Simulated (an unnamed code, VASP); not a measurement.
**TiO2: VASP beside the unnamed code**

File POSCAR:

```
TiO2
1.0
    0.0000000000      2.3968295068      2.3968295068
    2.3968295068      0.0000000000      2.3968295068
    2.3968295068      2.3968295068      0.0000000000
Ti O
1 2
Direct
    0.0000000000      0.0000000000      0.0000000000
    0.7500000000      0.7500000000      0.7500000000
    0.2500000000      0.2500000000      0.2500000000
```

Contents of INCAR.step1:

```
PREC = Accurate
ENCUT = 1480
ISMEAR = 0
SIGMA = 0.01
LREAL = F
LASPH = T
NELM = 120
NBANDS = 19
GGA = PE
ALGO = Normal
EDIFF = 1E-5
LWAVE = T
LCHARG = F
GGA_COMPAT = F
```

Contents of INCAR.step2:

```
PREC = Accurate
ENCUT = 1480
EDIFF = 1E-6
ISMEAR = 0
SIGMA = 0.01
LREAL = F
LASPH = T
NELM = 120
ALGO = Normal
ISIF = 2
LWAVE = F
LCHARG = F
METAGGA = R2SCAN
LMIXTAU = T
NBANDS = 19
ISTART = 1
GGA_COMPAT = F
```

File KPOINTS:

```
regular mesh
0
Gamma
  10 10 10
```

Input for the unnamed code:

```yaml
crystal:
  lattice:
    - [0.0, 2.3968295068, 2.3968295068]
    - [2.3968295068, 0.0, 2.3968295068]
    - [2.3968295068, 2.3968295068, 0.0]
  atoms:
    - { symbol: Ti, position: [0.0, 0.0, 0.0] }
    - { symbol: O, position: [0.75, 0.75, 0.75] }
    - { symbol: O, position: [0.25, 0.25, 0.25] }
kpoints:
  mp_grid: { grid: [10, 10, 10] }
  band_path:
    path:
      - [0.0, 0.0, 0.0]
      - [0.5, 0.0, 0.5]
      - [0.625, 0.25, 0.625]
      - [0.375, 0.375, 0.75]
      - [0.5, 0.5, 0.5]
      - [0.5, 0.25, 0.75]
      - [0.0, 0.5, 0.5]
    npoints: 1
hamiltonian:
  xc: r2scan
scf:
  occupations: { method: fixed }
  n_extra_bands: 4
output:
  forces: true
  stress: true
  eigenvalues: true
  write_density: true
  write_potential: true
  elf: true
  volumetric_format: npy
```

Alike in both runs: task single point; functional r2SCAN; k mesh 10 × 10 × 10; no spin polarisation.

```csv
,VASP,unnamed code
version,VASP 6.6.1,unnamed code
potentials or method,"VASP PAW PBE potentials, release 64 (Ti_sv, O_h)","plane waves, PAW"
plane-wave cutoff (eV),1480,500
occupations,"gaussian, width 0.01 eV",fixed
valence electrons in the cell,24,24
```

The unnamed code gave:

| Quantity | Value |
| --- | --- |
| gap on the k mesh at the Fermi level (eV) | 1.51 |
| pressure (GPa) | 0.0 |

Task: Which values does VASP return?

Result: gap on the k mesh at the Fermi level (eV): 1.55; pressure (GPa): 1.4.

VASP's potentials were made for PBE, not for r2SCAN.

Time and hardware:

- unnamed code: 2.4 s of wall time on 2 threads of an AMD EPYC 7R13 (Zen 3), started by `dft run input.yaml --threads 2 --pin off --max-ram 29491MiB --backend cpu --events-out ev --progress --plain --runs-dir out`.

Each time is that of a single run on a shared host, so it is rough. A run may also have computed things that aren't shown. The unnamed code was a development build. These times show the scale of the cost.
